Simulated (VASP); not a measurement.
# Hf2Br in VASP: notebook, part 2 of 2

VASP 6.6.1. The steps go on from the part before.

### 3 Single point, PBE

File INCAR:

```
PREC = Accurate
ENCUT = 500
EDIFF = 1E-6
ISMEAR = 0
SIGMA = 0.2
LREAL = False
LASPH = True
NELM = 120
ALGO = Normal
ISIF = 2
LWAVE = False
LCHARG = False
GGA = PE
NBANDS = 20
GGA_COMPAT = False
```

File KPOINTS:

```
regular mesh
0
Gamma
  7 7 7
```

File POSCAR:

```
Hf2Br
1.0
   -1.6103900713      1.6103900713      6.7401562303
    1.6103900713     -1.6103900713      6.7401562303
    1.6103900713      1.6103900713     -6.7401562303
Hf Br
2 1
Direct
    0.6766843554      0.6766843554      0.0000000000
    0.3233156446      0.3233156446      0.0000000000
    0.0000000000      0.0000000000      0.0000000000
```

Potentials or basis: VASP PAW PBE potentials, release 64 (Hf_pv, Br).

Launch:

```sh
$ cat potpaw_PBE.64/Hf_pv/POTCAR potpaw_PBE.64/Br/POTCAR > POTCAR
$ mpirun -np 1 vasp_std > vasp.out
```

OUTCAR:

```text
PREC = Accurate
   ENCUT = 500
   EDIFF = 1E-6
   ISMEAR = 0
   LREAL = False
   LASPH = True
   NELM = 120
   ISIF = 2
   GGA = PE

 ion  position               nearest neighbor table
   1  0.677  0.677  0.000-   2 3.02   2 3.02   2 3.02   2 3.02   3 3.30   3 3.30   3 3.30   3 3.30

   2  0.323  0.323  0.000-   1 3.02   1 3.02   1 3.02   1 3.02   3 3.30   3 3.30   3 3.30   3 3.30

   3  0.000  0.000  0.000-   1 3.30   1 3.30   1 3.30   2 3.30   1 3.30   2 3.30   2 3.30   2 3.30

  LATTYP: Found a body centered tetragonal cell.
 ALAT       =     3.2207801426
 C/A-ratio  =     4.1854183967

  Lattice vectors:

 A1 = (  -1.6103900713,   1.6103900713,   6.7401562303)
 A2 = (   1.6103900713,  -1.6103900713,   6.7401562303)
 A3 = (   1.6103900713,   1.6103900713,  -6.7401562303)

Analysis of symmetry for initial positions (statically):
=====================================================================
 Subroutine PRICEL returns:
 Original cell was already a primitive cell.

 Routine SETGRP: Setting up the symmetry group for a
 body centered tetragonal supercell.

[... 163 lines left out ...]
  ext. energy  EPLUGINS =         0.00000000
  ---------------------------------------------------
  free energy    TOTEN  =       -21.80222215 eV

  energy without entropy =      -21.75468076  energy(sigma->0) =      -21.77845145

 E-fermi :   5.5291     XC(G=0): -10.6144

 val. band max:        5.4967028352   @ k =  -0.1429  -0.1429   0.1429
 cond. band min:       5.5555011356   @ k =  -0.2857  -0.2857   0.2857
 fundamental gap:      0.0587983004
 Fermi energy:         5.5290549843

 k-point     1 :       0.0000    0.0000    0.0000
  band No.  band energies     occupation
      1     -26.0399      2.00000
      2     -25.6258      2.00000
      3     -25.6258      2.00000
      4     -25.5806      2.00000
      5     -25.3677      2.00000
      6     -25.3677      2.00000
[... 541 lines left out ...]
     19       7.9689      0.00000
     20       8.4273      0.00000

 [... further k-points ...]
[... 5 lines left out ...]
  --------------------------------------------------------------------------------------
  -------------------------------------------------------------------------------------
  Total       -0.1668003     -0.1668003     -0.2124240      0.0000000      0.0000000      0.0000000
  in kB       -3.8222154     -3.8222154     -4.8676800      0.0000000      0.0000000      0.0000000
  external PRESSURE =      -4.1707036 kB  Pullay stress =       0.0000000 kB

 VOLUME and BASIS-vectors are now :
 -----------------------------------------------------------------------------
  energy-cutoff  :      500.00
  volume of cell :       69.92
      direct lattice vectors                 reciprocal lattice vectors
    -1.610390071  1.610390071  6.740156230     0.000000000  0.310483782  0.074182257
     1.610390071 -1.610390071  6.740156230     0.310483782  0.000000000  0.074182257
     1.610390071  1.610390071 -6.740156230     0.310483782  0.310483782  0.000000000

 POSITION                                       TOTAL-FORCE (eV/Angst)
 -----------------------------------------------------------------------------------
      0.00000      0.00000      9.12192         0.000000      0.000000      0.057995
      0.00000      0.00000      4.35840        -0.000000     -0.000000     -0.057995
      0.00000      0.00000      0.00000         0.000000      0.000000      0.000000
 -----------------------------------------------------------------------------------
    total drift:                                0.000000     -0.000000      0.000000

  FREE ENERGIE OF THE ION-ELECTRON SYSTEM (eV)
  ---------------------------------------------------
  free  energy   TOTEN  =       -21.8022221451 eV

  energy  without entropy=      -21.7546807593  energy(sigma->0) =      -21.77845145
```

OSZICAR:

```text
N       E                     dE             d eps       ncg     rms          rms(c)
DAV:   1     0.963513993975E+02    0.96351E+02   -0.14046E+04  1600   0.119E+03
DAV:   2    -0.180652475316E+02   -0.11442E+03   -0.11026E+03  2000   0.277E+02
DAV:   3    -0.235843474938E+02   -0.55191E+01   -0.53537E+01  2060   0.404E+01
DAV:   4    -0.236699464974E+02   -0.85599E-01   -0.85339E-01  2068   0.540E+00
DAV:   5    -0.236714387683E+02   -0.14923E-02   -0.14918E-02  1984   0.590E-01    0.615E+01
DAV:   6    -0.221663955480E+02    0.15050E+01   -0.23357E+00  1752   0.868E+00    0.307E+01
DAV:   7    -0.218178415498E+02    0.34855E+00   -0.19169E+00  1900   0.702E+00    0.411E+00
DAV:   8    -0.218067972873E+02    0.11044E-01   -0.25947E-01  1772   0.301E+00    0.159E+00
DAV:   9    -0.218022620805E+02    0.45352E-02   -0.24931E-02  1968   0.878E-01    0.533E-01
DAV:  10    -0.218024445261E+02   -0.18245E-03   -0.40748E-03  2000   0.405E-01    0.190E-01
DAV:  11    -0.218022178215E+02    0.22670E-03   -0.96204E-04  1844   0.192E-01    0.684E-02
DAV:  12    -0.218022222667E+02   -0.44452E-05   -0.77803E-05  2136   0.562E-02    0.376E-02
DAV:  13    -0.218022221451E+02    0.12162E-06   -0.26915E-06  1660   0.103E-02
   1 F= -.21802222E+02 E0= -.21778451E+02  d E =-.475414E-01
```

Wall time 3.9 min (1 thread of Intel Xeon 8481C, shared host); peak memory 0.4 GiB.

Results:

| Item | Value |
| --- | --- |
| Free energy | -21.8022 eV |
| Pressure | -0.4 GPa |
| Largest force | 0.058 eV/Å |
| Band gap on the k mesh | zero (an odd number of electrons rules out a gap without spin polarisation) |

Forces in eV/Å, atoms in the order of the input:
```
Hf   0.000  0.000  0.058
Hf   0.000  0.000 -0.058
Br   0.000  0.000  0.000
```

Caveat: spin-orbit coupling is left out, which moves the levels of the heavy elements.

### 4 Single point, PBE

File INCAR:

```
SYSTEM = Hf2Br
  ALGO = Normal
  EDIFF = 1E-6
  ENCUT = 500
  GGA = PE
  GGA_COMPAT = .FALSE.
  ISIF = 2
  ISMEAR = 0
  LASPH = .TRUE.
  LCHARG = .TRUE.
  LELF = .TRUE.
  LREAL = .FALSE.
  LVHAR = .TRUE.
  LWAVE = .FALSE.
  NBANDS = 20
  NELM = 120
  PREC = Accurate
  SIGMA = 0.2
```

File KPOINTS:

```
k-points
0
G
  5 5 5
  0 0 0
```

File POSCAR:

```
Hf2Br
1.0
    0.0000000000      2.8169659637      4.9875442378
    2.8177564623      0.0000000000      4.9875442378
    2.8177564623      2.8169659637      0.0000000000
Hf Br
2 1
Direct
    0.7500000000      0.7500000000      0.7500000000
    0.2500000000      0.2500000000      0.2500000000
    0.0000000000      0.0000000000      0.0000000000
```

Launch:

```sh
$ cat potpaw_PBE.64/Hf_pv/POTCAR potpaw_PBE.64/Br/POTCAR > POTCAR
$ mpirun -np 1 vasp_std > vasp.out
```

Wall time 70 s (1 thread of Intel Xeon 8481C, shared host); peak memory 0.23 GiB.

The run converged. Its results:

| Item | Value |
| --- | --- |
| Free energy | -19.5935 eV |
| Pressure | -0.3 GPa |
| Band gap on the k mesh | zero (an odd number of electrons rules out a gap without spin polarisation) |

Stress tensor (GPa, compression positive):
```
-0.55  0.00  0.00
 0.00 -0.52  0.00
 0.00  0.00  0.23
```

Levels at points of the mesh, in eV from the Fermi level:
```
           k point  band 10  band 11  band 12  band 13  band 14  band 15  band 16  band 17  band 18  band 19
(0.00, 0.00, 0.00)    -4.85    -4.85    -2.40    -1.77    -0.51     1.11     1.11     2.63     3.94     3.94
```

Caveat: spin-orbit coupling is left out, which moves the levels of the heavy elements.

### 5 Summary

| cell | k mesh | gap on the mesh (eV) | pressure (GPa) | largest force (eV/Å) |
| --- | --- | --- | --- | --- |
| a = 7.976 Å, angles 149.9, 149.9, 43.1°, 6 atoms, atomic positions A | 5 × 5 × 5 | none | -0.8 | 0.04 |
| a = 7.115 Å, angles 153.8, 153.8, 37.3°, 3 atoms, atomic positions B | 7 × 7 × 7 | none | -0.4 | 0.06 |
| a = 5.728, b = 5.728, c = 3.984 Å, angles 69.6, 69.7, 40.7°, 3 atoms, atomic positions C | 5 × 5 × 5 | none | -0.3 | - |

Alike in all rows: task single point; level PBE; potentials or basis VASP PAW PBE potentials, release 64 (Hf_pv, Br); no spin polarisation; cutoff (eV) 500; smearing gaussian 0.2 eV.

Caveats: spin-orbit coupling is left out, which moves the levels of the heavy elements.

Total energies depend on the potentials used, so only differences within one code and one set of settings carry meaning.

The gap in the log of VASP goes by the Fermi energy; the results here count the filled bands.